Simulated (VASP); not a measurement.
# Fe (P6_3/mmc) in VASP: further runs

The runs below take Fe through single point, with PBEsol.

All numbers are computed with VASP 6.6.1; they aren't measurements. Logs are shortened: lines on timing, memory, paths and dates and some standing lists are left out, and cuts for length are marked.

**1. The cell of the first run**

It takes space group P6_3/mmc (No. 194, hexagonal). Conventional cell: a = 2.564 Å, b = 2.564 Å, c = 3.446 Å, α = 90.00°, β = 90.00°, γ = 120.00°. Fe (site symmetry -6m2) has 12 Fe at 2.27 to 2.56 Å within 3.0 Å.

**2. Single point, PBEsol**

File INCAR:

```
SYSTEM = Fe
ALGO = Normal
EDIFF = 1E-7
ENCUT = 520
GGA = PS
ISIF = 2
ISMEAR = 0
LASPH = .True.
LCHARG = .False.
LREAL = .False.
LWAVE = .False.
NBANDS = 15
NELM = 100
PREC = Accurate
SIGMA = 0.15
```

File KPOINTS:

```
k-points
0
Gamma
  33 33 18
  0 0 0
```

File POSCAR:

```
Fe
1.0
    2.5644030445      0.0000000000      0.0000000000
   -1.2822015223      2.2208381821      0.0000000000
    0.0000000000      0.0000000000      3.4464923507
Fe
2
Direct
    0.3333333333      0.6666666667      0.2500000000
    0.6666666667      0.3333333333      0.7500000000
```

Potentials or basis: VASP PAW PBE potentials, release 64 (Fe).

Command:

```
$ cat potpaw_PBE.64/Fe/POTCAR > POTCAR
$ mpirun -np 1 vasp_std > vasp.out
```

OUTCAR:

```text
SYSTEM = Fe
   EDIFF = 1E-7
   ENCUT = 520
   GGA = PS
   ISIF = 2
   ISMEAR = 0
   LASPH = .True.
   LREAL = .False.
   NELM = 100
   PREC = Accurate

 ion  position               nearest neighbor table
   1  0.333  0.667  0.250-   2 2.27   2 2.27   2 2.27   2 2.27   2 2.27   2 2.27
   2  0.667  0.333  0.750-   1 2.27   1 2.27   1 2.27   1 2.27   1 2.27   1 2.27

  LATTYP: Found a hexagonal cell.
 ALAT       =     2.5644030445
 C/A-ratio  =     1.3439745200

  Lattice vectors:

 A1 = (   2.5644030445,   0.0000000000,   0.0000000000)
 A2 = (  -1.2822015223,   2.2208381821,   0.0000000000)
 A3 = (   0.0000000000,   0.0000000000,   3.4464923507)

Analysis of symmetry for initial positions (statically):
=====================================================================
 Subroutine PRICEL returns:
 Original cell was already a primitive cell.

 Routine SETGRP: Setting up the symmetry group for a
 hexagonal supercell.

 Subroutine GETGRP returns: Found 24 space group operations
 (whereof 12 operations were pure point group operations)
 out of a pool of 24 trial point group operations.

The static configuration has the point symmetry D_3d.
 The point group associated with its full space group is D_6h.

Analysis of symmetry for dynamics (positions and initial velocities):
=====================================================================
 Subroutine PRICEL returns:
 Original cell was already a primitive cell.

 Routine SETGRP: Setting up the symmetry group for a
 hexagonal supercell.

 Subroutine GETGRP returns: Found 24 space group operations
 (whereof 12 operations were pure point group operations)
 out of a pool of 24 trial point group operations.

The dynamic configuration has the point symmetry D_3d.
 The point group associated with its full space group is D_6h.

 Subroutine INISYM returns: Found 24 space group operations
 (whereof 12 operations are pure point group operations),
 and found     1 'primitive' translations

----------------------------------------------------------------------------------------

                                     Primitive cell

  volume of cell :      19.6282

  direct lattice vectors                    reciprocal lattice vectors
     2.564403045  0.000000000  0.000000000     0.389954302  0.225140221  0.000000000
    -1.282201522  2.220838182  0.000000000     0.000000000  0.450280443  0.000000000
     0.000000000  0.000000000  3.446492351     0.000000000  0.000000000  0.290150071

  length of vectors
     2.564403045  2.564403045  3.446492351     0.450280443  0.450280443  0.290150071

  position of ions in fractional coordinates (direct lattice)
     0.333333333  0.666666667  0.250000000
     0.666666667  0.333333333  0.750000000

  ion indices of the primitive-cell ions
   primitive index   ion index
                 1           1
                 2           2

----------------------------------------------------------------------------------------

 KPOINTS: k-points

Automatic generation of k-mesh.
 Grid dimensions read from file:
 generate k-points for:   33   33   18

 Generating k-lattice:

  Cartesian coordinates                     Fractional coordinates (reciprocal lattice)
     0.011816797  0.006822431  0.000000000     0.030303030 -0.000000000  0.000000000
     0.000000000  0.013644862  0.000000000     0.000000000  0.030303030  0.000000000
     0.000000000  0.000000000  0.016119448     0.000000000  0.000000000  0.055555556

  Length of vectors
     0.013644862  0.013644862  0.016119448

  Shift w.r.t. Gamma in fractional coordinates (k-lattice)
     0.000000000  0.000000000  0.000000000

 Subroutine IBZKPT returns following result:
 ===========================================

 Found   1080 irreducible k-points:

 Following reciprocal coordinates:
            Coordinates               Weight
  0.000000  0.000000  0.000000      1.000000
  0.030303  0.000000  0.000000      6.000000
  0.060606  0.000000  0.000000      6.000000
  0.090909  0.000000  0.000000      6.000000
  0.121212  0.000000  0.000000      6.000000
  0.151515  0.000000  0.000000      6.000000
[... 16 lines left out ...]
  0.181818  0.030303  0.000000     12.000000
  0.212121  0.030303  0.000000     12.000000
 [... further k-points ...]
   k-points           NKPTS =   1080   k-points in BZ     NKDIM =   1080   number of bands    NBANDS=     15
   number of dos      NEDOS =    301   number of ions     NIONS =      2
   total plane-waves  NPLWV =  11200
   dimension x,y,z NGX =    20 NGY =   20 NGZ =   28
   dimension x,y,z NGXF=    40 NGYF=   40 NGZF=   56
   ions per type =               2
   NGX,Y,Z   is equivalent  to a cutoff of  12.97, 12.97, 13.51 a.u.
   NGXF,Y,Z  is equivalent  to a cutoff of  25.93, 25.93, 27.01 a.u.
 SYSTEM =  Fe
   PREC   = accura    normal or accurate (medium, high low for compatibility)
   ISTART =      0    job   : 0-new  1-cont  2-samecut
   ICHARG =      2    charge: 1-file 2-atom 10-const
   ISPIN  =      1    spin polarized calculation?
   LNONCOLLINEAR =      F non collinear calculations
   LSORBIT =      F    spin-orbit coupling
   LASPH  =      T    aspherical Exc in radial PAW
   ENCUT  =  520.0 eV  38.22 Ry    6.18 a.u.   4.77  4.77  6.41*2*pi/ulx,y,z
   NELM   =    100;   NELMIN=  2; NELMDL= -5     # of ELM steps
   EDIFF  = 0.1E-06   stopping-criterion for ELM
   LREAL  =      F    real-space projection
   EDIFFG = 0.1E-05   stopping-criterion for IOM
   NSW    =      0    number of steps for IOM
   IBRION =     -1    ionic relax: 0-MD 1-quasi-New 2-CG
   NFREE  =      0    steps in history (QN), initial steepest desc. (CG)
   ISIF   =      2    stress and relaxation
   ISYM   =      2    0-nonsym 1-usesym 2-fastsym
   POTIM  = 0.5000    time-step for ionic-motion
   TEBEG  =    0.0;   TEEND  =   0.0 temperature during run
   PSTRESS=    0.0 pullay stress
   NELECT =      16.0000    total number of electrons
   NUPDOWN=      -1.0000    fix difference up-down
   EMIN   =  10.00;   EMAX   =-10.00  energy-range for DOS
   EFERMI =   0.00;   METHOD = LEGACY
   ISMEAR =     0;   SIGMA  =   0.15  broadening in eV -4-tet -1-fermi 0-gaus
   EFERMI_NEDOS =   21; number of points for ismear=-14 and -15
   IALGO  =     38    algorithm
   IMIX   =      4    mixing-type and parameters
     AMIX     =   0.40;   BMIX     =  1.00
     AMIX_MAG =   1.60;   BMIX_MAG =  1.00
  volume/ion in A,a.u.               =       9.81        66.23
  Fermi-wavevector in a.u.,A,eV,Ry     =   1.529283  2.889927 31.820052  2.338708
  Thomas-Fermi vector in A             =   2.636926
   LORBIT       =      0    0 simple, 1 ext, 2 COOP (PROOUT), +10 PAW based schemes
   GGA     = PS    functional components
   LHFCALC =     F    Hartree Fock is set to
   AEXX    =    0.0000 exact exchange contribution
   IVDW    =     0    specifies the selected vdW correction
   LEPSILON=     F    determine dielectric tensor
   LRPA    =     F    only Hartree local field effects (RPA)
 non-spin polarized calculation
 Gauss-broadening in eV      SIGMA  =   0.15
  energy-cutoff  :      520.00
  volume of cell :       19.63
 maximum number of plane-waves:       543
 NGX is ok and might be reduce to    20

 number of electron      15.9999998 magnetization

 Free energy of the ion-electron system (eV)
  ---------------------------------------------------
  ext. energy  EPLUGINS =         0.00000000
  ---------------------------------------------------
  free energy    TOTEN  =       -17.42212040 eV

  energy without entropy =      -17.39568549  energy(sigma->0) =      -17.40890294

 E-fermi :   7.2551     XC(G=0): -14.1466

 val. band max:        7.2549976898   @ k =   0.4242   0.0606   0.3889
 cond. band min:       7.2552399133   @ k =   0.1212   0.1212   0.1111
 fundamental gap:      0.0002422236
 Fermi energy:         7.2551274986

 k-point     1 :       0.0000    0.0000    0.0000
  band No.  band energies     occupation
      1      -1.9544      2.00000
      2       1.8950      2.00000
      3       5.3009      2.00000
      4       5.3009      2.00000
      5       5.5355      2.00000
      6       5.5355      2.00000
      7       6.1031      2.00000
      8       6.1031      2.00000
      9       6.6307      2.00000
     10       8.0563      0.00000
     11       8.0563      0.00000
     12      10.2120      0.00000
     13      18.8871      0.00000
     14      27.3763      0.00000
     15      30.6773      0.00000

 k-point     2 :       0.0303    0.0000    0.0000
  band No.  band energies     occupation
      1      -1.9227      2.00000
      2       1.9112      2.00000
      3       5.2651      2.00000
      4       5.3188      2.00000
      5       5.5213      2.00000
      6       5.5224      2.00000
      7       6.0986      2.00000
      8       6.1169      2.00000
      9       6.6553      2.00000
     10       7.9365      0.00000
     11       8.0665      0.00000
     12      10.3715      0.00000
     13      18.8874      0.00000
     14      27.2578      0.00000
     15      29.9869      0.00000

 k-point     3 :       0.0606    0.0000    0.0000
  band No.  band energies     occupation
      1      -1.8280      2.00000
      2       1.9588      2.00000
      3       5.1658      2.00000
      4       5.3723      2.00000
      5       5.4802      2.00000
      6       5.4811      2.00000
      7       6.0861      2.00000
      8       6.1580      2.00000
      9       6.7222      2.00000
     10       7.6564      0.00015
     11       8.0959      0.00000
     12      10.7728      0.00000
     13      18.8886      0.00000
     14      26.8288      0.00000
     15      29.1343      0.00000

 k-point     4 :       0.0909    0.0000    0.0000
  band No.  band energies     occupation
      1      -1.6718      2.00000
      2       2.0345      2.00000
      3       5.0209      2.00000
      4       5.4049      2.00000
      5       5.4153      2.00000
      6       5.4602      2.00000
      7       6.0683      2.00000
      8       6.2254      2.00000
      9       6.8169      1.99996
     10       7.3319      0.46939
     11       8.1416      0.00000
     12      11.3065      0.00000
     13      18.8901      0.00000
     14      26.0028      0.00000
     15      28.3831      0.00000
[... 307 lines left out ...]
 k-point    22 :       0.1515    0.0303    0.0000
  band No.  band energies     occupation
      1      -1.0082      2.00000
      2       2.3145      2.00000
      3       4.5514      2.00000
      4       4.9841      2.00000
      5       5.1861      2.00000
      6       5.8321      2.00000
      7       6.0329      2.00000
      8       6.5085      2.00000
      9       6.6723      2.00000
     10       7.1132      1.81910
     11       8.3055      0.00000
     12      12.9586      0.00000
     13      18.8810      0.00000
     14      23.1234      0.00000
     15      25.7816      0.00000

 k-point    23 :       0.1818    0.0303    0.0000
  band No.  band energies     occupation
      1      -0.6642      2.00000
      2       2.4291      2.00000
      3       4.3708      2.00000
      4       4.7482      2.00000
      5       5.0789      2.00000
      6       6.0169      2.00000
      7       6.0458      2.00000
      8       6.5263      2.00000
      9       6.6525      2.00000
     10       7.2362      1.14169
     11       8.3756      0.00000
     12      13.6573      0.00000
     13      18.8408      0.00000
     14      21.9587      0.00000
     15      25.0385      0.00000

 k-point    24 :       0.2121    0.0303    0.0000
  band No.  band energies     occupation
      1      -0.2807      2.00000
      2       2.5289      2.00000
      3       4.2082      2.00000
      4       4.4913      2.00000
      5       4.9699      2.00000
      6       6.0754      2.00000
      7       6.2267      2.00000
      8       6.4279      2.00000
      9       6.8118      1.99997
     10       7.3645      0.30253
     11       8.4449      0.00000
     12      14.3810      0.00000
     13      18.7007      0.00000
     14      20.9181      0.00000
     15      24.3140      0.00000

 [... further k-points ...]
[... 5 lines left out ...]
  --------------------------------------------------------------------------------------
  -------------------------------------------------------------------------------------
  Total       -1.5384932     -1.5384932      6.2551087      0.0000000      0.0000000     -0.0000000
  in kB     -125.5814922   -125.5814922    510.5813262      0.0000000      0.0000000     -0.0000000
  external PRESSURE =      86.4727806 kB  Pullay stress =       0.0000000 kB

 VOLUME and BASIS-vectors are now :
 -----------------------------------------------------------------------------
  energy-cutoff  :      520.00
  volume of cell :       19.63
      direct lattice vectors                 reciprocal lattice vectors
     2.564403045  0.000000000  0.000000000     0.389954302  0.225140221  0.000000000
    -1.282201522  2.220838182  0.000000000     0.000000000  0.450280443  0.000000000
     0.000000000  0.000000000  3.446492351     0.000000000  0.000000000  0.290150071

 POSITION                                       TOTAL-FORCE (eV/Angst)
 -----------------------------------------------------------------------------------
     -0.00000      1.48056      0.86162        -0.000000      0.000000      0.000000
      1.28220      0.74028      2.58487         0.000000      0.000000      0.000000
 -----------------------------------------------------------------------------------
    total drift:                               -0.000000      0.000000     -0.000000

  FREE ENERGIE OF THE ION-ELECTRON SYSTEM (eV)
  ---------------------------------------------------
  free  energy   TOTEN  =       -17.4221203962 eV

  energy  without entropy=      -17.3956854931  energy(sigma->0) =      -17.40890294
```

Wall time 2.4 min (1 thread of AMD EPYC 9R45 (Zen 5), shared host); peak memory 0.34 GiB.

What came out:

```
Free energy            : -17.4221 eV
Pressure               : 8.6 GPa
Band gap on the k mesh : zero (band 8 reaches 8.11 eV, above the bottom of band 9 at 6.47 eV)
```

Stress tensor (GPa, compression positive):
```
-12.56   0.00   0.00
  0.00 -12.56   0.00
  0.00   0.00  51.06
```

Levels at points of the mesh, in eV from the Fermi level:
| k point | band 6 | band 7 | band 8 | band 9 | band 10 | band 11 |
| --- | --- | --- | --- | --- | --- | --- |
| (0.00, 0.00, 0.00) | -1.72 | -1.15 | -1.15 | -0.62 | 0.80 | 0.80 |
| (0.00, 0.00, 0.50) | -2.48 | -1.44 | -1.44 | 0.57 | 0.57 | 0.57 |

Caveat: the PAW data sets were made with another functional, which shifts forces and pressure a little; the run has no spin polarisation.

**3. Single point, PBEsol**

This run uses another cell than the first one, of the same volume but with other edges.

File INCAR:

```
SYSTEM = Fe
  ALGO = Normal
  EDIFF = 1E-6
  ENCUT = 520
  GGA = PS
  ISIF = 2
  ISMEAR = 0
  LASPH = .True.
  LCHARG = .False.
  LREAL = .False.
  LWAVE = .False.
  NBANDS = 15
  NELM = 100
  PREC = Accurate
  SIGMA = 0.15
```

KPOINTS is that of step 2.

File POSCAR:

```
Fe
1.0
    2.2859435965      0.0000000000      0.0000000000
   -1.1429717983      1.9796852261      0.0000000000
    0.0000000000      0.0000000000      4.3372940437
Fe
2
Direct
    0.3333333333      0.6666666667      0.2500000000
    0.6666666667      0.3333333333      0.7500000000
```

Potentials or basis: VASP PAW PBE potentials, release 64 (Fe).

Command:

```
$ cat potpaw_PBE.64/Fe/POTCAR > POTCAR
$ mpirun -np 1 vasp_std > vasp.out
```

Run time: 2.2 min. Hardware: 1 thread of AMD EPYC 9R45 (Zen 5), shared host; peak memory 0.34 GiB.

It converged, with:

| Item | Value |
| --- | --- |
| Free energy | -17.2442 eV |
| Pressure | 10.3 GPa |
| Band gap on the k mesh | zero (band 8 reaches 8.07 eV, above the bottom of band 9 at 6.53 eV) |

Stress tensor (GPa, compression positive):
```
 36.84   0.00   0.00
  0.00  36.84   0.00
  0.00   0.00 -42.84
```

Levels at points of the mesh, in eV from the Fermi level:
```
           k point  band 6  band 7  band 8  band 9  band 10  band 11
(0.00, 0.00, 0.00)   -1.57   -1.46   -1.46   -0.01    -0.01     0.81
(0.00, 0.00, 0.50)   -1.65   -1.65   -1.65    0.48     0.48     0.48
```

Caveat: the PAW data sets were made with another functional, which shifts forces and pressure a little; the run has no spin polarisation. Spin polarisation is off, so any magnetic state and its effect on volume and gap are missing.
